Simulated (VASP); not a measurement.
# Mg (a cell with a defect) in VASP: single point with LDA

Aim: the single point of Mg (a cell with a defect) with LDA.

Program: VASP 6.6.1. These are calculated values, not measurements. Logs are shortened: lines on timing, memory, paths and dates and some standing lists are left out, and cuts for length are marked.

**1. The cell of the first run**

The cell holds a defect, 35 atoms: a = 9.434 Å, b = 9.434 Å, c = 10.086 Å, α = 90.00°, β = 90.00°, γ = 120.00°.

**2. Single point, LDA (atoms taken out, then relaxed in part)**

Input file INCAR:

```
SYSTEM = Mg
  PREC = Accurate
  ENCUT = 520
  EDIFF = 1E-7
  ISMEAR = 0
  SIGMA = 0.1
  LREAL = Auto
  LASPH = .True.
  NELM = 80
  ALGO = Fast
  ISIF = 2
  LWAVE = .False.
  LCHARG = .False.
  NBANDS = 58
```

Input file KPOINTS:

```
regular mesh
0
Gamma
  3 3 3
  0 0 0
```

Input file POSCAR:

```
Mg
1.0
    4.7171472987     -8.1703388052      0.0000000000
   -9.4342946122      0.0000000086      0.0000000000
    0.0000000000      0.0000000000    -10.0855826500
Mg
35
Direct
    0.4444444444      0.5555555556      0.8750000000
    0.1127583726      0.5558553842      0.3750000000
    0.1107618368      0.5552608694      0.8750000000
    0.7764303449      0.5558553842      0.3750000000
    0.7778323659      0.5552608694      0.8750000000
    0.4441446158      0.2235696551      0.3750000000
    0.4447391306      0.2221676341      0.8750000000
    0.1127583726      0.2235696551      0.3750000000
    0.1107618368      0.2221676341      0.8750000000
    0.7777777778      0.2222222222      0.3750000000
    0.7777777778      0.2222222222      0.8750000000
    0.4441446158      0.8872416274      0.3750000000
    0.4447391306      0.8892381632      0.8750000000
    0.1111111111      0.8888888889      0.3750000000
    0.1111111111      0.8888888889      0.8750000000
    0.7764303449      0.8872416274      0.3750000000
    0.7778323659      0.8892381632      0.8750000000
    0.5542602387      0.4457397613      0.1264067192
    0.5542602387      0.4457397613      0.6235932808
    0.2248128560      0.4457397613      0.1264067192
    0.2248128560      0.4457397613      0.6235932808
    0.8891228800      0.4449124267      0.1245248154
    0.8891228800      0.4449124267      0.6254751846
    0.5550875733      0.1108771200      0.1245248154
    0.5550875733      0.1108771200      0.6254751846
    0.2228319038      0.1123304742      0.1246953590
    0.2228319038      0.1123304742      0.6253046410
    0.8891228800      0.1108771200      0.1245248154
    0.8891228800      0.1108771200      0.6254751846
    0.5542602387      0.7751871440      0.1264067192
    0.5542602387      0.7751871440      0.6235932808
    0.2228319038      0.7771680962      0.1246953590
    0.2228319038      0.7771680962      0.6253046410
    0.8876695258      0.7771680962      0.1246953590
    0.8876695258      0.7771680962      0.6253046410
```

Potentials or basis: VASP PAW LDA potentials, release 64 (Mg).

Started as:

```bash
$ cat potpaw_LDA.64/Mg/POTCAR > POTCAR
$ mpirun -np 1 vasp_std > vasp.out
```

OUTCAR:

```text
SYSTEM = Mg
   PREC = Accurate
   ENCUT = 520
   EDIFF = 1E-7
   ISMEAR = 0
   LREAL = Auto
   LASPH = .True.
   NELM = 80
   ISIF = 2

 ion  position               nearest neighbor table
   1  0.444  0.556  0.875-  20 3.11  21 3.11  30 3.11  31 3.11  18 3.11  19 3.11   3 3.15  13 3.15
                             9 3.15  17 3.15   5 3.15   7 3.15
   2  0.113  0.556  0.375-  20 3.10  21 3.10  32 3.11  33 3.11  22 3.12  23 3.12  12 3.13   8 3.13
                            14 3.15  10 3.15   4 3.17
   3  0.111  0.555  0.875-  22 3.10  23 3.10  32 3.10  33 3.10  20 3.13  21 3.13   5 3.14  11 3.14
                             9 3.14  15 3.15   1 3.15  13 3.15
   4  0.776  0.556  0.375-  18 3.10  19 3.10  34 3.11  35 3.11  22 3.12  23 3.12  16 3.13   6 3.13
                            14 3.15  10 3.15   2 3.17
   5  0.778  0.555  0.875-  22 3.10  23 3.10  34 3.10  35 3.10  18 3.13  19 3.13   3 3.14  11 3.14
                             7 3.14  15 3.15   1 3.15  17 3.15
   6  0.444  0.224  0.375-  18 3.10  19 3.10  26 3.11  27 3.11  24 3.12  25 3.12   8 3.13   4 3.13
                            14 3.15  10 3.15  12 3.17
   7  0.445  0.222  0.875-  24 3.10  25 3.10  26 3.10  27 3.10  18 3.13  19 3.13  13 3.14  11 3.14
                             5 3.14  15 3.15   1 3.15   9 3.15
   8  0.113  0.224  0.375-  20 3.10  21 3.10  26 3.11  27 3.11  28 3.12  29 3.12   6 3.13   2 3.13
                            14 3.15  10 3.15  16 3.17
   9  0.111  0.222  0.875-  28 3.10  29 3.10  26 3.10  27 3.10  20 3.13  21 3.13  17 3.14  11 3.14
[... 39 lines left out ...]
  29  0.889  0.111  0.625-   9 3.10  17 3.10  11 3.11  10 3.11   8 3.12  16 3.12  27 3.14  35 3.14
                            25 3.15  23 3.15  21 3.16  31 3.16
  30  0.554  0.775  0.126-  16 3.10  12 3.10   1 3.11  20 3.11  18 3.11  17 3.13  13 3.13  34 3.14
                            32 3.14  28 3.16  24 3.16
  31  0.554  0.775  0.624-  16 3.10  12 3.10   1 3.11  21 3.11  19 3.11  17 3.13  13 3.13  35 3.14
                            33 3.14  29 3.16  25 3.16
  32  0.223  0.777  0.125-  13 3.10   3 3.10  12 3.11   2 3.11  15 3.11  14 3.12  30 3.14  20 3.14
                            22 3.14  24 3.14  34 3.16  26 3.16
  33  0.223  0.777  0.625-  13 3.10   3 3.10  12 3.11   2 3.11  15 3.11  14 3.12  31 3.14  21 3.14
                            23 3.14  25 3.14  35 3.16  27 3.16
  34  0.888  0.777  0.125-   5 3.10  17 3.10   4 3.11  16 3.11  15 3.11  14 3.12  18 3.14  30 3.14
                            22 3.14  28 3.14  26 3.16  32 3.16
  35  0.888  0.777  0.625-   5 3.10  17 3.10   4 3.11  16 3.11  15 3.11  14 3.12  19 3.14  31 3.14
                            23 3.14  29 3.14  27 3.16  33 3.16

  LATTYP: Found a hexagonal cell.
 ALAT       =     9.4342946122
 C/A-ratio  =     1.0690341000

  Lattice vectors:

 A1 = (   4.7171472987,  -8.1703388052,   0.0000000000)
 A2 = (  -9.4342946122,   0.0000000086,   0.0000000000)
 A3 = (   0.0000000000,   0.0000000000, -10.0855826500)

Analysis of symmetry for initial positions (statically):
=====================================================================
 Subroutine PRICEL returns:
 Original cell was already a primitive cell.

[... 188 lines left out ...]
   IMIX   =      4    mixing-type and parameters
     AMIX     =   0.40;   BMIX     =  1.00
     AMIX_MAG =   1.60;   BMIX_MAG =  1.00
  volume/ion in A,a.u.               =      22.21       149.89
  Fermi-wavevector in a.u.,A,eV,Ry     =   0.733766  1.386616  7.325539  0.538412
  Thomas-Fermi vector in A             =   1.826554
   LORBIT       =      0    0 simple, 1 ext, 2 COOP (PROOUT), +10 PAW based schemes
   GGA     = CA    functional components
   LHFCALC =     F    Hartree Fock is set to
   AEXX    =    0.0000 exact exchange contribution
   IVDW    =     0    specifies the selected vdW correction
   LEPSILON=     F    determine dielectric tensor
   LRPA    =     F    only Hartree local field effects (RPA)
 non-spin polarized calculation
 RMM-DIIS sequential band-by-band and
 Gauss-broadening in eV      SIGMA  =   0.10
  energy-cutoff  :      520.00
  volume of cell :      777.41
 maximum number of plane-waves:     20947
 NGX is ok and might be reduce to    70

 number of electron      70.0000000 magnetization

 Free energy of the ion-electron system (eV)
  ---------------------------------------------------
  ext. energy  EPLUGINS =         0.00000000
  ---------------------------------------------------
  free energy    TOTEN  =       -62.21615366 eV

  energy without entropy =      -62.10175353  energy(sigma->0) =      -62.15895359

 E-fermi :   2.5382     XC(G=0):  -8.7670

 val. band max:        2.5279953812   @ k =   0.3333  -0.0000   0.3333
 cond. band min:       2.5409770914   @ k =   0.3333  -0.0000   0.0000
 fundamental gap:      0.0129817102
 Fermi energy:         2.5381712627

 k-point     1 :       0.0000    0.0000    0.0000
  band No.  band energies     occupation
      1      -4.4703      2.00000
      2      -3.0402      2.00000
      3      -2.9780      2.00000
      4      -2.3167      2.00000
      5      -2.3118      2.00000
      6      -2.3118      2.00000
[... 289 lines left out ...]
     46       4.4410      0.00000
     47       4.4495      0.00000
 [bands above 47 left out]

------------------------ aborting loop because EDIFF is reached ----------------------------------------

  FORCE on cell =-STRESS in cart. coord.  units (eV):
  Direction    XX          YY          ZZ          XY          YZ          ZX
  --------------------------------------------------------------------------------------
  -------------------------------------------------------------------------------------
  Total       -2.0516622     -2.0516622     -2.7302551      0.0000000      0.0000000     -0.0000000
  in kB       -4.2283016     -4.2283016     -5.6268238      0.0000000      0.0000000     -0.0000000
  external PRESSURE =      -4.6944757 kB  Pullay stress =       0.0000000 kB

 VOLUME and BASIS-vectors are now :
 -----------------------------------------------------------------------------
  energy-cutoff  :      520.00
  volume of cell :      777.41
      direct lattice vectors                 reciprocal lattice vectors
     4.717147299 -8.170338805  0.000000000    -0.000000000 -0.122393945  0.000000000
    -9.434294612  0.000000009  0.000000000    -0.105996266 -0.061196973  0.000000000
     0.000000000  0.000000000-10.085582650     0.000000000  0.000000000 -0.099151436

 POSITION                                       TOTAL-FORCE (eV/Angst)
 -----------------------------------------------------------------------------------
     -3.14476     -3.63126     -8.82488        -0.000000      0.000000      0.000000
     -4.71221     -0.92127     -3.78209        -0.002514      0.007896      0.000000
     -4.71601     -0.90496     -8.82488         0.002907      0.004375      0.000000
     -1.58157     -6.34370     -3.78209         0.005581     -0.006126      0.000000
     -1.56934     -6.35515     -8.82488         0.005243      0.000330      0.000000
     -0.01413     -3.62881     -3.78209         0.008096     -0.001771      0.000000
[... 27 lines left out ...]
     -3.14476     -7.25256     -1.25763        -0.000000     -0.003294      0.001274
     -3.14476     -7.25256     -6.30656        -0.000000     -0.003294     -0.001274
 -----------------------------------------------------------------------------------
    total drift:                                0.000089     -0.000051     -0.000000

  FREE ENERGIE OF THE ION-ELECTRON SYSTEM (eV)
  ---------------------------------------------------
  free  energy   TOTEN  =       -62.2161536576 eV

  energy  without entropy=      -62.1017535297  energy(sigma->0) =      -62.15895359
```

Run time: 5.7 min. Hardware: 1 thread of Intel Xeon 8481C, shared host; peak memory 0.61 GiB.

Results:

```
Free energy            : -62.2162 eV
Pressure               : -0.5 GPa
Largest force          : 0.008 eV/Å
Band gap on the k mesh : zero (bands 35 and 36 overlap by 0.66 eV)
```

Forces in eV/Å, atoms in the order of the input:
```
Mg   0.000  0.000  0.000
Mg  -0.003  0.008  0.000
Mg   0.003  0.004  0.000
Mg   0.006 -0.006  0.000
Mg   0.005  0.000  0.000
Mg   0.008 -0.002  0.000
Mg   0.002 -0.005  0.000
Mg   0.003  0.008  0.000
Mg  -0.003  0.004  0.000
Mg   0.000  0.000  0.000
Mg   0.000  0.000  0.000
Mg  -0.008 -0.002  0.000
Mg  -0.002 -0.005  0.000
Mg   0.000  0.000  0.000
Mg   0.000  0.000  0.000
Mg  -0.006 -0.006  0.000
Mg  -0.005  0.000  0.000
Mg  -0.003  0.002  0.001
Mg  -0.003  0.002 -0.001
Mg   0.000 -0.004  0.001
Mg   0.000 -0.004 -0.001
Mg  -0.001  0.000  0.000
Mg  -0.001  0.000  0.000
Mg   0.000  0.001  0.000
Mg   0.000  0.001  0.000
Mg   0.003  0.002  0.001
Mg   0.003  0.002 -0.001
Mg   0.001  0.000  0.000
Mg   0.001  0.000  0.000
Mg   0.003  0.002  0.001
Mg   0.003  0.002 -0.001
Mg  -0.003  0.002  0.001
Mg  -0.003  0.002 -0.001
Mg   0.000 -0.003  0.001
Mg   0.000 -0.003 -0.001
```

Stress tensor (GPa, compression positive):
```
-0.42  0.00  0.00
 0.00 -0.42  0.00
 0.00  0.00 -0.56
```

Caveat: the cell differs from its parent crystal (atoms taken out, then relaxed in part).
